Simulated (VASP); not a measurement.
# AlN (Cc) in VASP: further runs

AlN is run at these levels: PBE; tasks: relaxation of the atoms.

Everything below comes from runs of VASP 6.6.1. Logs are shortened: lines on timing, memory, paths and dates and some standing lists are left out, and cuts for length are marked.

## (1) The cell of the first run

The structure is monoclinic, space group Cc (No. 9). Conventional cell: a = 3.139 Å, b = 5.421 Å, c = 4.931 Å, α = 90.00°, β = 98.67°, γ = 90.00°. Within 2.4 Å of Al (site symmetry 1) lie 4 N at 1.83 to 1.97 Å. N (site symmetry 1) has 4 Al at 1.83 to 1.97 Å within 2.4 Å.

## (2) Relaxation of the atoms, PBE (engineering shear strain xz -0.1500, normal strain along z -0.0200)

INCAR reads:

```
ALGO = Normal ; EDIFF = 1E-6
EDIFFG = -0.01 ; ENCUT = 520
GGA = PE ; IBRION = 2
ISIF = 2 ; ISMEAR = 0
LASPH = T ; LCHARG = F
LREAL = F ; LWAVE = F
NELM = 100 ; NSW = 50
PREC = Accurate ; SIGMA = 0.05
```

KPOINTS reads:

```
k-points
0
Gamma
  9 9 6
```

POSCAR reads:

```
AlN
1.0
    3.1298889828      0.0000000000     -0.2347416737
   -1.5649444914      2.7105633702      0.1173708369
   -0.3762717222      0.0000000000      4.9166171702
Al N
2 2
Direct
    0.3333333333      0.6666666667      0.0017290859
    0.6666666667      0.3333333333      0.5017290859
    0.3333333333      0.6666666667      0.3832709141
    0.6666666667      0.3333333333      0.8832709141
```

Potentials or basis: VASP PAW PBE potentials, release 64 (Al, N).

On the command line:

```console
$ cat potpaw_PBE.64/Al/POTCAR potpaw_PBE.64/N/POTCAR > POTCAR
$ mpirun -np 1 vasp_std > vasp.out
```

OUTCAR:

```text
EDIFF = 1E-6
   EDIFFG = -0.01
   ENCUT = 520
   GGA = PE
   IBRION = 2
   ISIF = 2
   ISMEAR = 0
   LASPH = T
   LREAL = F
   NELM = 100
   NSW = 50
   PREC = Accurate

 ion  position               nearest neighbor table
   1  0.333  0.667  0.002-   4 1.83   3 1.88   4 1.90   4 1.97   2 2.86   2 2.86   2 3.06   2 3.06
                             2 3.24   2 3.24
   2  0.667  0.333  0.502-   3 1.83   4 1.88   3 1.90   3 1.97   1 2.86   1 2.86   1 3.06   1 3.06
                             1 3.24   1 3.24
   3  0.333  0.667  0.383-   2 1.83   1 1.88   2 1.90   2 1.97
   4  0.667  0.333  0.883-   1 1.83   2 1.88   1 1.90   1 1.97

  LATTYP: Found a base centered monoclinic cell.
 ALAT       =     3.1386794513
 B/A-ratio  =     1.7271998700
 C/A-ratio  =     1.5710410632
 COS(beta)  =    -0.1506656467

  Lattice vectors:

 A1 = (   1.5649444914,  -2.7105633702,  -0.1173708369)
 A2 = (   1.5649444914,   2.7105633702,  -0.1173708368)
 A3 = (  -0.3762717222,   0.0000000000,   4.9166171702)

Analysis of symmetry for initial positions (statically):
=====================================================================
 Subroutine PRICEL returns:
 Original cell was already a primitive cell.

 Routine SETGRP: Setting up the symmetry group for a
 base centered monoclinic supercell.

 Subroutine GETGRP returns: Found  2 space group operations
 (whereof  1 operations were pure point group operations)
 out of a pool of  4 trial point group operations.

The static configuration has the point symmetry C_1 .
 The point group associated with its full space group is C_1h.

Analysis of symmetry for dynamics (positions and initial velocities):
=====================================================================
 Subroutine PRICEL returns:
 Original cell was already a primitive cell.

 Routine SETGRP: Setting up the symmetry group for a
 base centered monoclinic supercell.

 Subroutine GETGRP returns: Found  2 space group operations
 (whereof  1 operations were pure point group operations)
 out of a pool of  4 trial point group operations.

The dynamic configuration has the point symmetry C_1 .
 The point group associated with its full space group is C_1h.

 Subroutine INISYM returns: Found  2 space group operations
 (whereof  1 operations are pure point group operations),
 and found     1 'primitive' translations

----------------------------------------------------------------------------------------

                                     Primitive cell

  volume of cell :      41.4720

  direct lattice vectors                    reciprocal lattice vectors
     3.129888983  0.000000000 -0.234741674     0.321344603  0.184463498  0.024592699
    -1.564944491  2.710563370  0.117370837     0.000000000  0.368926995  0.000000000
    -0.376271722  0.000000000  4.916617170     0.015342453 -0.000000000  0.204566045

  length of vectors
     3.138679451  3.132088913  4.930994302     0.371340728  0.368926995  0.205140581

  position of ions in fractional coordinates (direct lattice)
     0.333333333  0.666666667  0.001729086
     0.666666667  0.333333333  0.501729086
     0.333333333  0.666666667  0.383270914
     0.666666667  0.333333333  0.883270914

  ion indices of the primitive-cell ions
   primitive index   ion index
                 1           1
                 2           2
                 3           3
                 4           4

----------------------------------------------------------------------------------------

 KPOINTS: k-points

Automatic generation of k-mesh.
 Grid dimensions read from file:
 generate k-points for:    9    9    6

 Generating k-lattice:

  Cartesian coordinates                     Fractional coordinates (reciprocal lattice)
     0.035704956  0.020495944  0.002732522     0.111111111 -0.000000000  0.000000000
     0.000000000  0.040991888  0.000000000     0.000000000  0.111111111  0.000000000
     0.002557076 -0.000000000  0.034094341     0.000000000  0.000000000  0.166666667

  Length of vectors
     0.041260081  0.040991888  0.034190097

  Shift w.r.t. Gamma in fractional coordinates (k-lattice)
     0.000000000  0.000000000  0.000000000

 Subroutine IBZKPT returns following result:
 ===========================================

 Found    140 irreducible k-points:

 Following reciprocal coordinates:
            Coordinates               Weight
  0.000000  0.000000  0.000000      1.000000
  0.111111  0.000000  0.000000      4.000000
  0.222222 -0.000000  0.000000      4.000000
  0.333333 -0.000000  0.000000      4.000000
  0.444444 -0.000000  0.000000      4.000000
  0.000000  0.111111  0.000000      2.000000
[... 16 lines left out ...]
  0.333333  0.333333  0.000000      2.000000
  0.000000  0.444444  0.000000      2.000000
 [... further k-points ...]
   k-points           NKPTS =    140   k-points in BZ     NKDIM =    140   number of bands    NBANDS=     12
   number of dos      NEDOS =    301   number of ions     NIONS =      4
   total plane-waves  NPLWV =  23040
   dimension x,y,z NGX =    24 NGY =   24 NGZ =   40
   dimension x,y,z NGXF=    48 NGYF=   48 NGZF=   80
   ions per type =               2   2
   NGX,Y,Z   is equivalent  to a cutoff of  12.71, 12.74, 13.49 a.u.
   NGXF,Y,Z  is equivalent  to a cutoff of  25.42, 25.48, 26.97 a.u.
 SYSTEM =  unknown system
   PREC   = accura    normal or accurate (medium, high low for compatibility)
   ISTART =      0    job   : 0-new  1-cont  2-samecut
   ICHARG =      2    charge: 1-file 2-atom 10-const
   ISPIN  =      1    spin polarized calculation?
   LNONCOLLINEAR =      F non collinear calculations
   LSORBIT =      F    spin-orbit coupling
   LASPH  =      T    aspherical Exc in radial PAW
   ENCUT  =  520.0 eV  38.22 Ry    6.18 a.u.   5.84  5.82  9.17*2*pi/ulx,y,z
   NELM   =    100;   NELMIN=  2; NELMDL= -5     # of ELM steps
   EDIFF  = 0.1E-05   stopping-criterion for ELM
   LREAL  =      F    real-space projection
   EDIFFG = -.1E-01   stopping-criterion for IOM
   NSW    =     50    number of steps for IOM
   IBRION =      2    ionic relax: 0-MD 1-quasi-New 2-CG
   NFREE  =      1    steps in history (QN), initial steepest desc. (CG)
   ISIF   =      2    stress and relaxation
   ISYM   =      2    0-nonsym 1-usesym 2-fastsym
   POTIM  = 0.5000    time-step for ionic-motion
   TEBEG  =    0.0;   TEEND  =   0.0 temperature during run
   PSTRESS=    0.0 pullay stress
   NELECT =      16.0000    total number of electrons
   NUPDOWN=      -1.0000    fix difference up-down
   EMIN   =  10.00;   EMAX   =-10.00  energy-range for DOS
   EFERMI =   0.00;   METHOD = LEGACY
   ISMEAR =     0;   SIGMA  =   0.05  broadening in eV -4-tet -1-fermi 0-gaus
   EFERMI_NEDOS =   21; number of points for ismear=-14 and -15
   IALGO  =     38    algorithm
   IMIX   =      4    mixing-type and parameters
     AMIX     =   0.40;   BMIX     =  1.00
     AMIX_MAG =   1.60;   BMIX_MAG =  1.00
  volume/ion in A,a.u.               =      10.37        69.97
  Fermi-wavevector in a.u.,A,eV,Ry     =   1.191781  2.252140 19.324930  1.420342
  Thomas-Fermi vector in A             =   2.327835
   LORBIT       =      0    0 simple, 1 ext, 2 COOP (PROOUT), +10 PAW based schemes
   GGA     = PE    functional components
   LHFCALC =     F    Hartree Fock is set to
   AEXX    =    0.0000 exact exchange contribution
   IVDW    =     0    specifies the selected vdW correction
   LEPSILON=     F    determine dielectric tensor
   LRPA    =     F    only Hartree local field effects (RPA)
 conjugate gradient relaxation of ions
 non-spin polarized calculation
 Gauss-broadening in eV      SIGMA  =   0.05
  energy-cutoff  :      520.00
  volume of cell :       41.47
 maximum number of plane-waves:      1129
   NGX = 11   NGY = 11   NGZ = 19

--------------------------------------- Ionic step        1  -------------------------------------------

 number of electron      15.9999998 magnetization

 Free energy of the ion-electron system (eV)
  ---------------------------------------------------
  ext. energy  EPLUGINS =         0.00000000
  ---------------------------------------------------
  free energy    TOTEN  =       -29.35877524 eV

  energy without entropy =      -29.35877524  energy(sigma->0) =      -29.35877524

------------------------ aborting loop because EDIFF is reached ----------------------------------------

  FORCE on cell =-STRESS in cart. coord.  units (eV):
  Direction    XX          YY          ZZ          XY          YZ          ZX
  --------------------------------------------------------------------------------------
  -------------------------------------------------------------------------------------
  Total        0.4775493      0.5783609      3.2304826      0.0000000      0.0000000      5.0915766
  in kB       18.4490420     22.3436744    124.8024281      0.0000000      0.0000000    196.7016097
  external PRESSURE =      55.1983815 kB  Pullay stress =       0.0000000 kB
[... 251 lines left out ...]
  energy  without entropy=      -29.4052746719  energy(sigma->0) =      -29.40527467

--------------------------------------- Ionic step        8  -------------------------------------------

 number of electron      16.0000001 magnetization

 Free energy of the ion-electron system (eV)
  ---------------------------------------------------
  ext. energy  EPLUGINS =         0.00000000
  ---------------------------------------------------
  free energy    TOTEN  =       -29.40532507 eV

  energy without entropy =      -29.40532507  energy(sigma->0) =      -29.40532507

 E-fermi :   6.9831     XC(G=0): -10.9602

 val. band max:        6.7632730769   @ k =   0.0000   0.0000   0.0000
 cond. band min:      10.2571446663   @ k =   0.0000   0.0000   0.0000
 fundamental gap:      3.4938715894
 Fermi energy:         6.9831150574

 k-point     1 :       0.0000    0.0000    0.0000
  band No.  band energies     occupation
      1      -8.9796      2.00000
      2      -6.6602      2.00000
      3       0.3304      2.00000
      4       5.2559      2.00000
      5       5.3537      2.00000
      6       5.7081      2.00000
      7       6.0028      2.00000
      8       6.7633      2.00000
      9      10.2571      0.00000
     10      12.6982      0.00000
     11      16.3908      0.00000
     12      17.0208      0.00000
[... 331 lines left out ...]
 k-point    24 :       0.0000    0.4444    0.0000
  band No.  band energies     occupation
      1      -7.1296      2.00000
      2      -6.2329      2.00000
      3       0.9559      2.00000
      4       2.1973      2.00000
      5       2.7593      2.00000
      6       4.2038      2.00000
      7       4.4397      2.00000
      8       5.7183      2.00000
      9      12.0177      0.00000
     10      12.2463      0.00000
     11      13.5873      0.00000
     12      16.2666      0.00000

 [... further k-points ...]

------------------------ aborting loop because EDIFF is reached ----------------------------------------

  FORCE on cell =-STRESS in cart. coord.  units (eV):
  Direction    XX          YY          ZZ          XY          YZ          ZX
  --------------------------------------------------------------------------------------
  -------------------------------------------------------------------------------------
  Total       -0.4145795      0.8326377      2.8108947      0.0000000      0.0000000      4.5175417
  in kB      -16.0163461     32.1670851    108.5925958      0.0000000      0.0000000    174.5250640
  external PRESSURE =      41.5811116 kB  Pullay stress =       0.0000000 kB
[... 19 lines left out ...]
  FREE ENERGIE OF THE ION-ELECTRON SYSTEM (eV)
  ---------------------------------------------------
  free  energy   TOTEN  =       -29.4053250701 eV

  energy  without entropy=      -29.4053250701  energy(sigma->0) =      -29.40532507

 reached required accuracy - stopping structural energy minimisation
```

Wall time 80 s (1 thread of Intel Xeon 6975P-C (Granite Rapids), shared host); peak memory 0.2 GiB.

Results:

```yaml
Free_energy: -29.4053 eV
Energy_gained_by_relaxing: 11.6 meV/atom
Ionic_steps: 8
Pressure_after_relaxing: 4.2 GPa
Largest_force_after_relaxing: 0.007 eV/Å
Band_gap_on_the_k_mesh: 3.49 eV
```

Forces in eV/Å, atoms in the order of the input:
```
Al  -0.003 -0.006  0.001
Al  -0.003  0.006  0.001
N    0.003 -0.007 -0.001
N    0.003  0.007 -0.001
```

Stress tensor (GPa, compression positive):
```
-1.60  0.00 17.45
 0.00  3.22  0.00
17.45  0.00 10.86
```

The path:
| step | energy change (eV) | largest force (eV/Å) | pressure (GPa) |
| --- | --- | --- | --- |
| 1 | 0.0000 | 0.8808 | 5.52 |
| 2 | -0.0321 | 0.4767 | 3.96 |
| 3 | -0.0451 | 0.1432 | 4.28 |
| 4 | -0.0462 | 0.0439 | 4.14 |
| 5 | -0.0463 | 0.0288 | 4.15 |
| 6 | -0.0464 | 0.0235 | 4.16 |
| 7 | -0.0465 | 0.0245 | 4.18 |
| 8 | -0.0465 | 0.0072 | 4.16 |

Final structure:
```yaml
crystal:
  lattice:
    - [3.12989, 0.00000, -0.23474]
    - [-1.56494, 2.71056, 0.11737]
    - [-0.37627, 0.00000, 4.91662]
  atoms:
    - { symbol: Al, position: [0.34148, 0.66651, 0.00104] }
    - { symbol: Al, position: [0.67497, 0.33349, 0.50104] }
    - { symbol: N, position: [0.32794, 0.67232, 0.38396] }
    - { symbol: N, position: [0.65561, 0.32768, 0.88396] }
```

Levels at points of the mesh, in eV from the valence-band top:
| k point | band 5 | band 6 | band 7 | band 8 | band 9 | band 10 | band 11 | band 12 |
| --- | --- | --- | --- | --- | --- | --- | --- | --- |
| (0.00, 0.00, 0.00) | -1.41 | -1.06 | -0.76 | 0.00 | 3.49 | 5.93 | 9.63 | 10.26 |
| (0.00, 0.00, 0.50) | -1.34 | -1.34 | -0.89 | -0.89 | 5.62 | 5.62 | 9.91 | 9.91 |

Caveat: the cell differs from its parent crystal (engineering shear strain xz -0.1500, normal strain along z -0.0200).

## (3) Relaxation of the atoms, PBE (engineering shear strain xz -0.3000, normal strain along z +0.0000)

INCAR reads:

```
PREC     = Accurate       # precision mode
ENCUT    = 520            # plane-wave cutoff, eV
EDIFF    = 1E-6           # SCF threshold, eV
ISMEAR   = 0              # smearing method
SIGMA    = 0.05           # smearing width, eV
LREAL    = False          # projectors in reciprocal space
LASPH    = True           # aspherical terms in the spheres
NELM     = 100            # most SCF steps
ALGO     = Normal         # electronic algorithm
ISIF     = 2              # what is computed and relaxed
LWAVE    = False          # write WAVECAR
LCHARG   = False          # write CHGCAR
GGA      = PE             # functional
IBRION   = 2              # ionic algorithm
NSW      = 50             # ionic steps
EDIFFG   = -0.01          # ionic threshold
```

KPOINTS reads:

```
regular mesh
0
Gamma
  9 9 6
```

POSCAR reads:

```
AlN
1.0
    3.1298889828      0.0000000000     -0.4694833474
   -1.5649444914      2.7105633702      0.2347416737
   -0.7525434444      0.0000000000      5.0169562961
Al N
2 2
Direct
    0.3333333333      0.6666666667      0.0017290859
    0.6666666667      0.3333333333      0.5017290859
    0.3333333333      0.6666666667      0.3832709141
    0.6666666667      0.3333333333      0.8832709141
```

Potentials or basis: VASP PAW PBE potentials, release 64 (Al, N).

On the command line:

```console
$ cat potpaw_PBE.64/Al/POTCAR potpaw_PBE.64/N/POTCAR > POTCAR
$ mpirun -np 1 vasp_std > vasp.out
```

Run time: 1.7 min. Hardware: 1 thread of Intel Xeon 6975P-C (Granite Rapids), shared host; peak memory 0.2 GiB.

It converged, with:

* Free energy: -28.5229 eV
* Energy gained by relaxing: 60.6 meV/atom
* Ionic steps: 10
* Pressure after relaxing: 1.8 GPa
* Largest force after relaxing: 0.009 eV/Å
* Band gap on the k mesh: 2.42 eV

Forces in eV/Å, atoms in the order of the input:
```
Al  -0.007 -0.001  0.003
Al  -0.007  0.001  0.003
N    0.007 -0.005 -0.003
N    0.007  0.005 -0.003
```

Stress tensor (GPa, compression positive):
```
-13.14   0.00  29.32
  0.00   3.99   0.00
 29.32   0.00  14.56
```

Step by step:
```
step  energy change (eV)  largest force (eV/Å)  pressure (GPa)
   1              0.0000                2.2415            6.60
   2             -0.1133                1.5199            2.29
   3             -0.2267                0.4097            2.69
   4             -0.2374                0.1574            2.04
   5             -0.2374                0.1566            2.04
   6             -0.2393                0.0845            1.88
   7             -0.2401                0.1372            1.70
   8             -0.2415                0.0776            1.70
   9             -0.2422                0.0357            1.71
  10             -0.2423                0.0088            1.80
```

Final structure:
```xyz
4
Lattice="3.1299 0.0000 -0.4695 -1.5649 2.7106 0.2347 -0.7525 0.0000 5.0170" Properties=species:S:1:pos:R:3 pbc="T T T"
Al    0.0499    1.8025    0.0317
Al    1.2386    0.9081    2.3054
N    -0.3396    1.8679    1.8998
N     0.8490    0.8426    4.1736
```

Levels at points of the mesh, in eV from the valence-band top:
```
           k point  band 5  band 6  band 7  band 8  band 9  band 10  band 11  band 12
(0.00, 0.00, 0.00)   -1.56   -1.48   -0.99    0.00    2.42     5.26     8.11     9.46
(0.00, 0.00, 0.50)   -1.81   -1.81   -0.94   -0.94    4.42     4.42     9.40     9.40
```

Caveat: the cell differs from its parent crystal (engineering shear strain xz -0.3000, normal strain along z +0.0000).

(Continued in part 2 of 2.)
